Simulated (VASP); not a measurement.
# Mn (Im-3m) in VASP: notebook

Runs on Mn. Level: PBE. Tasks: electric field gradients.

Everything below comes from runs of VASP 6.6.1. Logs are shortened: lines on timing, memory, paths and dates and some standing lists are left out, and cuts for length are marked.

## Step 1: The cell of the first run

The structure is cubic, space group Im-3m (No. 229). The conventional cell has a = 2.749 Å, b = 2.749 Å, c = 2.749 Å, α = 90.00°, β = 90.00°, γ = 90.00°. Mn (site symmetry m-3m) has 14 Mn at 2.38 to 2.75 Å within 3.1 Å.

## Step 2: Electric field gradients, PBE, collinear spin, ferromagnetic start (volume scaled by 0.95)

The input, INCAR:

```
SYSTEM = Mn
  PREC = Accurate
  ENCUT = 520
  EDIFF = 1E-8
  ISMEAR = -1
  SIGMA = 0.03
  LREAL = .FALSE.
  LASPH = .TRUE.
  NELM = 150
  ALGO = Normal
  ISIF = 2
  LWAVE = .FALSE.
  LCHARG = .FALSE.
  ISPIN = 2
  MAGMOM = 4
  LORBIT = 11
  LMAXMIX = 4
  GGA = PE
  LEFG = .TRUE.
  NBANDS = 16
```

The input, KPOINTS:

```
Automatic mesh
0
G
  20 20 20
  0 0 0
```

The input, POSCAR:

```
Mn
1.0
   -1.3744923044      1.3744923044      1.3744923044
    1.3744923044     -1.3744923044      1.3744923044
    1.3744923044      1.3744923044     -1.3744923044
Mn
1
Direct
    0.0000000000      0.0000000000      0.0000000000
```

Potentials or basis: VASP PAW PBE potentials, release 64 (Mn_pv).

Started as:

```
cat potpaw_PBE.64/Mn_pv/POTCAR > POTCAR
mpirun -np 1 vasp_std > vasp.out
```

OUTCAR:

```text
SYSTEM = Mn
   PREC = Accurate
   ENCUT = 520
   EDIFF = 1E-8
   ISMEAR = -1
   LREAL = .FALSE.
   LASPH = .TRUE.
   NELM = 150
   ISIF = 2
   ISPIN = 2
   LORBIT = 11
   GGA = PE

 ion  position               nearest neighbor table
   1  0.000  0.000  0.000-

  LATTYP: Found a body centered cubic cell.
 ALAT       =     2.7489846088

  Lattice vectors:

 A1 = (  -1.3744923044,   1.3744923044,   1.3744923044)
 A2 = (   1.3744923044,  -1.3744923044,   1.3744923044)
 A3 = (   1.3744923044,   1.3744923044,  -1.3744923044)

Analysis of symmetry for initial positions (statically):
=====================================================================
 Subroutine PRICEL returns:
 Original cell was already a primitive cell.

 Routine SETGRP: Setting up the symmetry group for a
 body centered cubic supercell.

 Subroutine GETGRP returns: Found 48 space group operations
 (whereof 48 operations were pure point group operations)
 out of a pool of 48 trial point group operations.

The static configuration has the point symmetry O_h .

Analysis of symmetry for dynamics (positions and initial velocities):
=====================================================================
 Subroutine PRICEL returns:
 Original cell was already a primitive cell.

 Routine SETGRP: Setting up the symmetry group for a
 body centered cubic supercell.

 Subroutine GETGRP returns: Found 48 space group operations
 (whereof 48 operations were pure point group operations)
 out of a pool of 48 trial point group operations.

The dynamic configuration has the point symmetry O_h .

Analysis of structural, dynamic, and magnetic symmetry:
=====================================================================
 Subroutine PRICEL returns:
 Original cell was already a primitive cell.

 Routine SETGRP: Setting up the symmetry group for a
 body centered cubic supercell.

 Subroutine GETGRP returns: Found 48 space group operations
 (whereof 48 operations were pure point group operations)
 out of a pool of 48 trial point group operations.

The overall configuration has the point symmetry O_h .

 Subroutine INISYM returns: Found 48 space group operations
 (whereof 48 operations are pure point group operations),
 and found     1 'primitive' translations

----------------------------------------------------------------------------------------

                                     Primitive cell

  volume of cell :      10.3869

  direct lattice vectors                    reciprocal lattice vectors
    -1.374492304  1.374492304  1.374492304     0.000000000  0.363770680  0.363770680
     1.374492304 -1.374492304  1.374492304     0.363770680  0.000000000  0.363770680
     1.374492304  1.374492304 -1.374492304     0.363770680  0.363770680  0.000000000

  length of vectors
     2.380690506  2.380690506  2.380690506     0.514449429  0.514449429  0.514449429

  position of ions in fractional coordinates (direct lattice)
     0.000000000  0.000000000  0.000000000

  ion indices of the primitive-cell ions
   primitive index   ion index
                 1           1

----------------------------------------------------------------------------------------

 KPOINTS: Automatic mesh

Automatic generation of k-mesh.
 Grid dimensions read from file:
 generate k-points for:   20   20   20

 Generating k-lattice:

  Cartesian coordinates                     Fractional coordinates (reciprocal lattice)
     0.000000000  0.018188534  0.018188534     0.050000000  0.000000000  0.000000000
     0.018188534  0.000000000  0.018188534     0.000000000  0.050000000  0.000000000
     0.018188534  0.018188534  0.000000000     0.000000000  0.000000000  0.050000000

  Length of vectors
     0.025722471  0.025722471  0.025722471

  Shift w.r.t. Gamma in fractional coordinates (k-lattice)
     0.000000000  0.000000000  0.000000000

 Subroutine IBZKPT returns following result:
 ===========================================

[... 36 lines left out ...]
   NGXF,Y,Z  is equivalent  to a cutoff of  25.14, 25.14, 25.14 a.u.
 SYSTEM =  Mn
   PREC   = accura    normal or accurate (medium, high low for compatibility)
   ISTART =      0    job   : 0-new  1-cont  2-samecut
   ICHARG =      2    charge: 1-file 2-atom 10-const
   ISPIN  =      2    spin polarized calculation?
   LNONCOLLINEAR =      F non collinear calculations
   LSORBIT =      F    spin-orbit coupling
   LASPH  =      T    aspherical Exc in radial PAW
   ENCUT  =  520.0 eV  38.22 Ry    6.18 a.u.   4.43  4.43  4.43*2*pi/ulx,y,z
   NELM   =    150;   NELMIN=  2; NELMDL= -5     # of ELM steps
   EDIFF  = 0.1E-07   stopping-criterion for ELM
   LREAL  =      F    real-space projection
   EDIFFG = 0.1E-06   stopping-criterion for IOM
   NSW    =      0    number of steps for IOM
   IBRION =     -1    ionic relax: 0-MD 1-quasi-New 2-CG
   NFREE  =      0    steps in history (QN), initial steepest desc. (CG)
   ISIF   =      2    stress and relaxation
   ISYM   =      2    0-nonsym 1-usesym 2-fastsym
   POTIM  = 0.5000    time-step for ionic-motion
   TEBEG  =    0.0;   TEEND  =   0.0 temperature during run
   PSTRESS=    0.0 pullay stress
   NELECT =      13.0000    total number of electrons
   NUPDOWN=      -1.0000    fix difference up-down
   EMIN   =  10.00;   EMAX   =-10.00  energy-range for DOS
   EFERMI =   0.00;   METHOD = LEGACY
   ISMEAR =    -1;   SIGMA  =   0.03  broadening in eV -4-tet -1-fermi 0-gaus
   EFERMI_NEDOS =   21; number of points for ismear=-14 and -15
   IALGO  =     38    algorithm
   IMIX   =      4    mixing-type and parameters
     AMIX     =   0.40;   BMIX     =  1.00
     AMIX_MAG =   1.60;   BMIX_MAG =  1.00
  volume/ion in A,a.u.               =      10.39        70.09
  Fermi-wavevector in a.u.,A,eV,Ry     =   1.764251  3.333950 42.349230  3.112581
  Thomas-Fermi vector in A             =   2.832266
   LORBIT       =     11    0 simple, 1 ext, 2 COOP (PROOUT), +10 PAW based schemes
   GGA     = PE    functional components
   LHFCALC =     F    Hartree Fock is set to
   AEXX    =    0.0000 exact exchange contribution
   IVDW    =     0    specifies the selected vdW correction
   LEPSILON=     F    determine dielectric tensor
   LRPA    =     F    only Hartree local field effects (RPA)
 spin polarized calculation
  energy-cutoff  :      520.00
  volume of cell :       10.39
 maximum number of plane-waves:       321
 NGX is ok and might be reduce to    18
   NGX =  9   NGY =  9   NGZ =  9

 number of electron      12.9999978 magnetization       0.7086871

 Free energy of the ion-electron system (eV)
  ---------------------------------------------------
  ext. energy  EPLUGINS =         0.00000000
  ---------------------------------------------------
  free energy    TOTEN  =        -8.83114519 eV

  energy without entropy =       -8.82453000  energy(sigma->0) =       -8.82783760

 E-fermi :  11.3213     XC(G=0): -14.2258

 val. band max:       11.3190865471   @ k =   0.0500   0.0500   0.0000
 cond. band min:      11.3232482499   @ k =  -0.3500   0.3500   0.3000
 fundamental gap:      0.0041617028
 Fermi energy:        11.3212559002

 spin component 1

 k-point     1 :       0.0000    0.0000    0.0000
  band No.  band energies     occupation
      1     -37.0018      1.00000
      2     -37.0018      1.00000
      3     -37.0018      1.00000
      4       2.4784      1.00000
      5       9.4144      1.00000
      6       9.4145      1.00000
[... 435 lines left out ...]
      5       8.4066      1.00000
      6       8.9869      1.00000
[... 8 lines left out ...]
     15      42.8740      0.00000
     16      44.3585      0.00000

 [... further k-points ...]

 spin component 2

 k-point     1 :       0.0000    0.0000    0.0000
  band No.  band energies     occupation
      1     -36.1949      1.00000
      2     -36.1949      1.00000
      3     -36.1949      1.00000
      4       2.5900      1.00000
      5      10.0058      1.00000
      6      10.0058      1.00000
[... 435 lines left out ...]
      5       8.9492      1.00000
      6       9.4752      1.00000
[... 8 lines left out ...]
     15      43.0372      0.00000
     16      44.6764      0.00000

 [... further k-points ...]
[... 5 lines left out ...]
  --------------------------------------------------------------------------------------
  -------------------------------------------------------------------------------------
  Total        0.9111558      0.9111558      0.9111558     -0.0000000      0.0000000      0.0000000
  in kB      140.5452955    140.5452955    140.5452955     -0.0000000      0.0000000      0.0000000
  external PRESSURE =     140.5452955 kB  Pullay stress =       0.0000000 kB

 VOLUME and BASIS-vectors are now :
 -----------------------------------------------------------------------------
  energy-cutoff  :      520.00
  volume of cell :       10.39
      direct lattice vectors                 reciprocal lattice vectors
    -1.374492304  1.374492304  1.374492304     0.000000000  0.363770680  0.363770680
     1.374492304 -1.374492304  1.374492304     0.363770680  0.000000000  0.363770680
     1.374492304  1.374492304 -1.374492304     0.363770680  0.363770680  0.000000000

 POSITION                                       TOTAL-FORCE (eV/Angst)
 -----------------------------------------------------------------------------------
      0.00000      0.00000      0.00000        -0.000000     -0.000000     -0.000000
 -----------------------------------------------------------------------------------
    total drift:                                0.000000      0.000000      0.000000

  FREE ENERGIE OF THE ION-ELECTRON SYSTEM (eV)
  ---------------------------------------------------
  free  energy   TOTEN  =        -8.8311451924 eV

  energy  without entropy=       -8.8245300024  energy(sigma->0) =       -8.82783760

 Electric field gradients (V/A^2)
---------------------------------------------------------------------
 ion       V_xx      V_yy      V_zz      V_xy      V_xz      V_yz
---------------------------------------------------------------------
   1      -0.000    -0.000    -0.000    -0.004    -0.004    -0.004
---------------------------------------------------------------------

 Electric field gradients after diagonalization (V/A^2)
 (convention: |V_zz| > |V_xx| > |V_yy|)
----------------------------------------------------------------------
 ion       V_xx      V_yy      V_zz     asymmetry (V_yy - V_xx)/ V_zz
----------------------------------------------------------------------
   1       0.004     0.004    -0.009       0.000
----------------------------------------------------------------------

           NMR quadrupolar parameters

 Cq : quadrupolar parameter    Cq=e*Q*V_zz/h
 eta: asymmetry parameters     (V_yy - V_xx)/ V_zz
 Q  : nuclear electric quadrupole moment in mb (millibarn)
----------------------------------------------------------------------
 ion       Cq(MHz)       eta       Q (mb)
----------------------------------------------------------------------
   1      -0.000       0.000       1.000
----------------------------------------------------------------------

 total charge

# of ion       s       p       d       tot
------------------------------------------
    1        0.431   6.434   5.181  12.046

 magnetization (x)

# of ion       s       p       d       tot
------------------------------------------
    1       -0.003  -0.011   0.719   0.706
```

Run time: 44 s. Hardware: 1 thread of Intel Xeon 6975P-C (Granite Rapids), shared host; peak memory 0.18 GiB.

What came out:

```yaml
Free_energy: -8.8311 eV
Pressure: 14.1 GPa
Net_moment: 0.71 μB per cell
Site_moments: Mn +0.71 μB
Valence_electrons_inside_the_program's_atomic_spheres: Mn 12.05
```

Caveat: without QUAD_EFG the Cq values of the log hold for a quadrupole moment of 1 mb, not for the nuclei; the moment fell far below its start of 4 μB, so a state of higher moment may lie lower in energy.

## Step 3: Electric field gradients, PBE, collinear spin, ferromagnetic start (volume scaled by 0.95)

The input, INCAR:

```
ALGO     = Normal         # electronic algorithm
EDIFF    = 1E-8           # SCF threshold, eV
ENCUT    = 520            # plane-wave cutoff, eV
GGA      = PE             # functional
ISIF     = 2              # what is computed and relaxed
ISMEAR   = -1             # smearing method
ISPIN    = 2              # spin polarisation
LASPH    = True           # aspherical terms in the spheres
LCHARG   = False          # write CHGCAR
LEFG     = True         
LMAXMIX  = 4              # l up to which the mixer works
LORBIT   = 11             # projections on sites
LREAL    = False          # projectors in reciprocal space
LWAVE    = False          # write WAVECAR
MAGMOM   = 4              # initial moments
NBANDS   = 16             # bands
NELM     = 150            # most SCF steps
PREC     = Accurate       # precision mode
SIGMA    = 0.03           # smearing width, eV
```

The input, KPOINTS:

```
k-points
0
Gamma
  20 20 20
```

POSCAR is that of step 2.

Potentials or basis: VASP PAW PBE potentials, release 64 (Mn_pv).

Started as:

```
cat potpaw_PBE.64/Mn_pv/POTCAR > POTCAR
mpirun -np 1 vasp_std > vasp.out
```

OUTCAR:

```text
EDIFF = 1E-8
   ENCUT = 520
   GGA = PE
   ISIF = 2
   ISMEAR = -1
   ISPIN = 2
   LASPH = True
   LORBIT = 11
   LREAL = False
   NELM = 150
   PREC = Accurate

 ion  position               nearest neighbor table
   1  0.000  0.000  0.000-

  LATTYP: Found a body centered cubic cell.
 ALAT       =     2.7489846088

  Lattice vectors:

 A1 = (  -1.3744923044,   1.3744923044,   1.3744923044)
 A2 = (   1.3744923044,  -1.3744923044,   1.3744923044)
[... 1143 lines left out ...]

  energy  without entropy=       -8.8245300024  energy(sigma->0) =       -8.82783760

 Electric field gradients (V/A^2)
---------------------------------------------------------------------
 ion       V_xx      V_yy      V_zz      V_xy      V_xz      V_yz
---------------------------------------------------------------------
   1      -0.000    -0.000    -0.000    -0.004    -0.004    -0.004
---------------------------------------------------------------------

 Electric field gradients after diagonalization (V/A^2)
 (convention: |V_zz| > |V_xx| > |V_yy|)
----------------------------------------------------------------------
 ion       V_xx      V_yy      V_zz     asymmetry (V_yy - V_xx)/ V_zz
----------------------------------------------------------------------
   1       0.004     0.004    -0.009       0.000
----------------------------------------------------------------------

           NMR quadrupolar parameters

 Cq : quadrupolar parameter    Cq=e*Q*V_zz/h
 eta: asymmetry parameters     (V_yy - V_xx)/ V_zz
 Q  : nuclear electric quadrupole moment in mb (millibarn)
----------------------------------------------------------------------
 ion       Cq(MHz)       eta       Q (mb)
----------------------------------------------------------------------
   1      -0.000       0.000       1.000
----------------------------------------------------------------------

 total charge

# of ion       s       p       d       tot
------------------------------------------
    1        0.431   6.434   5.181  12.046

 magnetization (x)

# of ion       s       p       d       tot
------------------------------------------
    1       -0.003  -0.011   0.719   0.706
```

stdout:

```text
POSCAR found type information on POSCAR Mn
 POSCAR found :  1 types and       1 ions
 scaLAPACK will be used
 LDA part: xc-table for (Slater+PW92), standard interpolation
 POSCAR, INCAR and KPOINTS ok, starting setup
 FFT: planning ... GRIDC
 FFT: planning ... GRID_SOFT
 FFT: planning ... GRID
 WAVECAR not read
 entering main loop
ion   1
```

It took 45 s on 1 thread of Intel Xeon 6975P-C (Granite Rapids), shared host; peak memory 0.18 GiB.

What came out:

| Item | Value |
| --- | --- |
| Free energy | -8.8311 eV |
| Pressure | 14.1 GPa |
| Net moment | 0.71 μB per cell |
| Site moments | Mn +0.71 μB |
| Valence electrons inside the program's atomic spheres | Mn 12.05 |

Caveat: without QUAD_EFG the Cq values of the log hold for a quadrupole moment of 1 mb, not for the nuclei; the moment fell far below its start of 4 μB, so a state of higher moment may lie lower in energy.

(Part 1 of 2 ends here.)
